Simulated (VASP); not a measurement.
# CdPSe4 (I-4) in VASP: single point with PBE

Aim: the single point of CdPSe4 with PBE.

Program: VASP 6.6.1. These are calculated values, not measurements. Logs are shortened: lines on timing, memory, paths and dates and some standing lists are left out, and cuts for length are marked.

## Step 1: The cell of the first run

Symmetry: I-4, No. 82, tetragonal system. The conventional cell has a = 5.861 Å, b = 5.861 Å, c = 9.441 Å, α = 90.00°, β = 90.00°, γ = 90.00°. Se (site symmetry 1) has 1 P at 2.13 Å and 1 Cd at 2.58 Å within 2.8 Å. Within 3.4 Å of Cd (site symmetry -4) lie 4 Se at 2.58 Å. Within 2.8 Å of P (site symmetry -4) lie 4 Se at 2.13 Å.

## Step 2: Single point, PBE

The input, INCAR:

```
SYSTEM = CdPSe4
  PREC = Accurate
  ENCUT = 500
  EDIFF = 1E-6
  ISMEAR = -1
  SIGMA = 0.1
  LREAL = .FALSE.
  LASPH = .TRUE.
  NELM = 120
  ALGO = Normal
  ISIF = 2
  LWAVE = .FALSE.
  LCHARG = .FALSE.
  GGA = PE
  NBANDS = 30
  GGA_COMPAT = .FALSE.
```

The input, KPOINTS:

```
regular mesh
0
G
  7 7 7
  0 0 0
```

The input, POSCAR:

```
CdPSe4
1.0
    0.0000000000      5.8609490000      0.0000000000
    5.8609490000      0.0000000000      0.0000000000
    2.9304740000      2.9304740000     -4.7206540000
Se Cd P
4 1 1
Direct
    0.3691000000      0.4359000000      0.7396000000
    0.5641000000      0.1087000000      0.2604000000
    0.8913000000      0.8245000000      0.7396000000
    0.1755000000      0.6309000000      0.2604000000
    0.0000000000      0.0000000000      0.0000000000
    0.2500000000      0.7500000000      0.5000000000
```

Potentials or basis: VASP PAW PBE potentials, release 64 (Se, Cd, P).

Command:

```
$ cat potpaw_PBE.64/Se/POTCAR potpaw_PBE.64/Cd/POTCAR potpaw_PBE.64/P/POTCAR > POTCAR
$ mpirun -np 1 vasp_std > vasp.out
```

OUTCAR:

```text
SYSTEM = CdPSe4
   PREC = Accurate
   ENCUT = 500
   EDIFF = 1E-6
   ISMEAR = -1
   LREAL = .FALSE.
   LASPH = .TRUE.
   NELM = 120
   ISIF = 2
   GGA = PE

 ion  position               nearest neighbor table
   1  0.369  0.436  0.740-   6 2.13   5 2.58
   2  0.564  0.109  0.260-   6 2.13   5 2.58
   3  0.891  0.825  0.740-   6 2.13   5 2.58
   4  0.175  0.631  0.260-   6 2.13   5 2.58
   5  0.000  0.000  0.000-   3 2.58   4 2.58   2 2.58   1 2.58
   6  0.250  0.750  0.500-   4 2.13   1 2.13   3 2.13   2 2.13

  LATTYP: Found a body centered tetragonal cell.
 ALAT       =     5.8609490000
 C/A-ratio  =     1.6108838347

  Lattice vectors:

 A1 = (  -2.9304740000,   2.9304750000,   4.7206540000)
 A2 = (   2.9304750000,  -2.9304740000,   4.7206540000)
 A3 = (   2.9304740000,   2.9304740000,  -4.7206540000)

Analysis of symmetry for initial positions (statically):
=====================================================================
 Subroutine PRICEL returns:
 Original cell was already a primitive cell.

 Routine SETGRP: Setting up the symmetry group for a
 body centered tetragonal supercell.

 Subroutine GETGRP returns: Found  4 space group operations
 (whereof  4 operations were pure point group operations)
 out of a pool of 16 trial point group operations.

The static configuration has the point symmetry S_4 .

Analysis of symmetry for dynamics (positions and initial velocities):
=====================================================================
 Subroutine PRICEL returns:
 Original cell was already a primitive cell.

 Routine SETGRP: Setting up the symmetry group for a
 body centered tetragonal supercell.

 Subroutine GETGRP returns: Found  4 space group operations
 (whereof  4 operations were pure point group operations)
 out of a pool of 16 trial point group operations.

The dynamic configuration has the point symmetry S_4 .

 Subroutine INISYM returns: Found  4 space group operations
 (whereof  4 operations are pure point group operations),
 and found     1 'primitive' translations

----------------------------------------------------------------------------------------

                                     Primitive cell

  volume of cell :     162.1579

  direct lattice vectors                    reciprocal lattice vectors
     0.000000000  5.860949000  0.000000000     0.000000000  0.170620833  0.105917509
     5.860949000  0.000000000  0.000000000     0.170620833  0.000000000  0.105917509
     2.930474000  2.930474000 -4.720654000     0.000000000  0.000000000 -0.211835055

  length of vectors
     5.860949000  5.860949000  6.281713931     0.200823274  0.200823274  0.211835055

  position of ions in fractional coordinates (direct lattice)
     0.369100000  0.435900000  0.739600000
     0.564100000  0.108700000  0.260400000
     0.891300000  0.824500000  0.739600000
     0.175500000  0.630900000  0.260400000
     0.000000000  0.000000000  0.000000000
     0.250000000  0.750000000  0.500000000

  ion indices of the primitive-cell ions
   primitive index   ion index
                 1           1
                 2           2
                 3           3
                 4           4
                 5           5
                 6           6

----------------------------------------------------------------------------------------

 KPOINTS: regular mesh

Automatic generation of k-mesh.
 Grid dimensions read from file:
 generate k-points for:    7    7    7

 Generating k-lattice:

  Cartesian coordinates                     Fractional coordinates (reciprocal lattice)
     0.000000000  0.024374405  0.015131073     0.142857143  0.000000000 -0.000000000
     0.024374405  0.000000000  0.015131073     0.000000000  0.142857143 -0.000000000
     0.000000000  0.000000000 -0.030262151     0.000000000  0.000000000  0.142857143

  Length of vectors
     0.028689039  0.028689039  0.030262151

  Shift w.r.t. Gamma in fractional coordinates (k-lattice)
     0.000000000  0.000000000  0.000000000

 Subroutine IBZKPT returns following result:
 ===========================================

 Found     52 irreducible k-points:

 Following reciprocal coordinates:
            Coordinates               Weight
  0.000000  0.000000  0.000000      1.000000
  0.142857  0.000000  0.000000      8.000000
  0.285714  0.000000  0.000000      8.000000
  0.428571  0.000000  0.000000      8.000000
  0.142857  0.142857  0.000000      8.000000
  0.285714  0.142857  0.000000      8.000000
[... 16 lines left out ...]
  0.000000  0.000000  0.142857      2.000000
  0.285714  0.000000  0.142857      4.000000
 [... further k-points ...]
   k-points           NKPTS =     52   k-points in BZ     NKDIM =     52   number of bands    NBANDS=     30
   number of dos      NEDOS =    301   number of ions     NIONS =      6
   total plane-waves  NPLWV = 110592
   dimension x,y,z NGX =    48 NGY =   48 NGZ =   48
   dimension x,y,z NGXF=    96 NGYF=   96 NGZF=   96
   ions per type =               4   1   1
   NGX,Y,Z   is equivalent  to a cutoff of  13.62, 13.62, 12.70 a.u.
   NGXF,Y,Z  is equivalent  to a cutoff of  27.23, 27.23, 25.41 a.u.
 SYSTEM =  CdPSe4
   PREC   = accura    normal or accurate (medium, high low for compatibility)
   ISTART =      0    job   : 0-new  1-cont  2-samecut
   ICHARG =      2    charge: 1-file 2-atom 10-const
   ISPIN  =      1    spin polarized calculation?
   LNONCOLLINEAR =      F non collinear calculations
   LSORBIT =      F    spin-orbit coupling
   LASPH  =      T    aspherical Exc in radial PAW
   ENCUT  =  500.0 eV  36.75 Ry    6.06 a.u.  10.69 10.69 11.45*2*pi/ulx,y,z
   NELM   =    120;   NELMIN=  2; NELMDL= -5     # of ELM steps
   EDIFF  = 0.1E-05   stopping-criterion for ELM
   LREAL  =      F    real-space projection
[... 7 lines left out ...]
   TEBEG  =    0.0;   TEEND  =   0.0 temperature during run
   PSTRESS=    0.0 pullay stress
   NELECT =      41.0000    total number of electrons
   NUPDOWN=      -1.0000    fix difference up-down
   EMIN   =  10.00;   EMAX   =-10.00  energy-range for DOS
   EFERMI =   0.00;   METHOD = LEGACY
   ISMEAR =    -1;   SIGMA  =   0.10  broadening in eV -4-tet -1-fermi 0-gaus
   EFERMI_NEDOS =   21; number of points for ismear=-14 and -15
   IALGO  =     38    algorithm
   IMIX   =      4    mixing-type and parameters
     AMIX     =   0.40;   BMIX     =  1.00
     AMIX_MAG =   1.60;   BMIX_MAG =  1.00
  volume/ion in A,a.u.               =      27.03       182.38
  Fermi-wavevector in a.u.,A,eV,Ry     =   1.035198  1.956241 14.580478  1.071635
  Thomas-Fermi vector in A             =   2.169530
   LORBIT       =      0    0 simple, 1 ext, 2 COOP (PROOUT), +10 PAW based schemes
   GGA     = PE    functional components
   LHFCALC =     F    Hartree Fock is set to
   AEXX    =    0.0000 exact exchange contribution
   IVDW    =     0    specifies the selected vdW correction
   LEPSILON=     F    determine dielectric tensor
   LRPA    =     F    only Hartree local field effects (RPA)
 non-spin polarized calculation
  energy-cutoff  :      500.00
  volume of cell :      162.16
 maximum number of plane-waves:      4144
 NGX is ok and might be reduce to    48

 number of electron      40.9999994 magnetization

 Free energy of the ion-electron system (eV)
  ---------------------------------------------------
  ext. energy  EPLUGINS =         0.00000000
  ---------------------------------------------------
  free energy    TOTEN  =       -20.50662642 eV

  energy without entropy =      -20.34588983  energy(sigma->0) =      -20.42625813

 E-fermi :   1.6958     XC(G=0):  -8.7403

 val. band max:        1.6931000487   @ k =  -0.1429  -0.4286  -0.0000
 cond. band min:       1.7033154773   @ k =   0.2857   0.2857   0.0000
 fundamental gap:      0.0102154286
 Fermi energy:         1.6958167244

 k-point     1 :       0.0000    0.0000    0.0000
  band No.  band energies     occupation
      1     -13.6747      2.00000
      2     -10.8393      2.00000
      3     -10.8393      2.00000
      4     -10.5460      2.00000
      5      -7.1453      2.00000
      6      -6.2560      2.00000
[... 22 lines left out ...]
     29       8.9451      0.00000
     30       8.9451      0.00000

 k-point     2 :       0.1429    0.0000    0.0000
  band No.  band energies     occupation
      1     -13.6499      2.00000
      2     -10.8758      2.00000
      3     -10.8476      2.00000
      4     -10.5784      2.00000
      5      -7.1105      2.00000
      6      -6.2293      2.00000
[... 22 lines left out ...]
     29       8.8380      0.00000
     30       9.1096      0.00000

 k-point     3 :       0.2857    0.0000    0.0000
  band No.  band energies     occupation
      1     -13.5914      2.00000
      2     -10.9714      2.00000
      3     -10.8623      2.00000
      4     -10.6405      2.00000
      5      -7.0466      2.00000
      6      -6.1974      2.00000
[... 22 lines left out ...]
     29       8.5776      0.00000
     30       9.0575      0.00000

 k-point     4 :       0.4286    0.0000    0.0000
  band No.  band energies     occupation
      1     -13.5412      2.00000
      2     -11.0582      2.00000
      3     -10.8698      2.00000
      4     -10.6845      2.00000
      5      -7.0076      2.00000
      6      -6.1985      2.00000
[... 616 lines left out ...]
     29       9.1171      0.00000
     30       9.4360      0.00000

 k-point    23 :       0.0000    0.0000    0.1429
  band No.  band energies     occupation
      1     -13.6448      2.00000
      2     -10.8457      2.00000
      3     -10.8457      2.00000
      4     -10.6331      2.00000
      5      -7.1633      2.00000
      6      -6.1709      2.00000
[... 22 lines left out ...]
     29       8.8650      0.00000
     30       8.8650      0.00000

 k-point    24 :       0.2857    0.0000    0.1429
  band No.  band energies     occupation
      1     -13.6114      2.00000
      2     -10.9470      2.00000
      3     -10.8685      2.00000
      4     -10.5972      2.00000
      5      -7.0226      2.00000
      6      -6.2559      2.00000
[... 22 lines left out ...]
     29       8.8504      0.00000
     30       9.5434      0.00000

 [... further k-points ...]

------------------------ aborting loop because EDIFF is reached ----------------------------------------

  FORCE on cell =-STRESS in cart. coord.  units (eV):
  Direction    XX          YY          ZZ          XY          YZ          ZX
  --------------------------------------------------------------------------------------
  -------------------------------------------------------------------------------------
  Total        7.7332402      7.7332402      6.0167844     -0.0000028      0.0000006      0.0000006
  in kB       76.4071548     76.4071548     59.4479629     -0.0000277      0.0000063      0.0000063
  external PRESSURE =      70.7540908 kB  Pullay stress =       0.0000000 kB

 VOLUME and BASIS-vectors are now :
 -----------------------------------------------------------------------------
  energy-cutoff  :      500.00
  volume of cell :      162.16
      direct lattice vectors                 reciprocal lattice vectors
     0.000000000  5.860949000  0.000000000     0.000000000  0.170620833  0.105917509
     5.860949000  0.000000000  0.000000000     0.170620833  0.000000000  0.105917509
     2.930474000  2.930474000 -4.720654000     0.000000000  0.000000000 -0.211835055

 POSITION                                       TOTAL-FORCE (eV/Angst)
 -----------------------------------------------------------------------------------
      4.72217      4.33065     -3.49140        -0.372895      1.361487     -0.643788
      1.40018      4.06926     -1.22926         1.361487      0.372895      0.643788
      6.99973      7.39124     -3.49140         0.372895     -1.361487     -0.643788
      4.46077      1.79169     -1.22926        -1.361487     -0.372895      0.643788
      0.00000      0.00000      0.00000        -0.000000     -0.000000     -0.000000
      5.86095      2.93047     -2.36033         0.000000     -0.000000     -0.000000
 -----------------------------------------------------------------------------------
    total drift:                                0.000006      0.000001      0.000002

  FREE ENERGIE OF THE ION-ELECTRON SYSTEM (eV)
  ---------------------------------------------------
  free  energy   TOTEN  =       -20.5066264250 eV

  energy  without entropy=      -20.3458898321  energy(sigma->0) =      -20.42625813
```

It took 4.5 min on 1 thread of Intel Xeon 8481C, shared host; peak memory 0.46 GiB.

Results:

```yaml
Free_energy: -20.5066 eV
Pressure: 7.1 GPa
Largest_force: 1.552 eV/Å
Band_gap_on_the_k_mesh: zero (an odd number of electrons rules out a gap without spin polarisation)
```

Forces in eV/Å, atoms in the order of the input:
```
Se  -0.373  1.361 -0.644
Se   1.361  0.373  0.644
Se   0.373 -1.361 -0.644
Se  -1.361 -0.373  0.644
Cd   0.000  0.000  0.000
P    0.000  0.000  0.000
```

Stress tensor (GPa, compression positive):
```
7.64 0.00 0.00
0.00 7.64 0.00
0.00 0.00 5.94
```

Levels at points of the mesh, in eV from the Fermi level:
| k point | band 17 | band 18 | band 19 | band 20 | band 21 | band 22 | band 23 | band 24 | band 25 | band 26 |
| --- | --- | --- | --- | --- | --- | --- | --- | --- | --- | --- |
| (0.00, 0.00, 0.00) | -1.17 | -1.17 | -0.19 | -0.19 | -0.05 | 2.89 | 3.06 | 3.62 | 4.84 | 4.84 |

Caveat: the cell stands under pressure; an odd number of electrons without spin polarisation forces a metal; a magnetic or distorted state may lie lower.
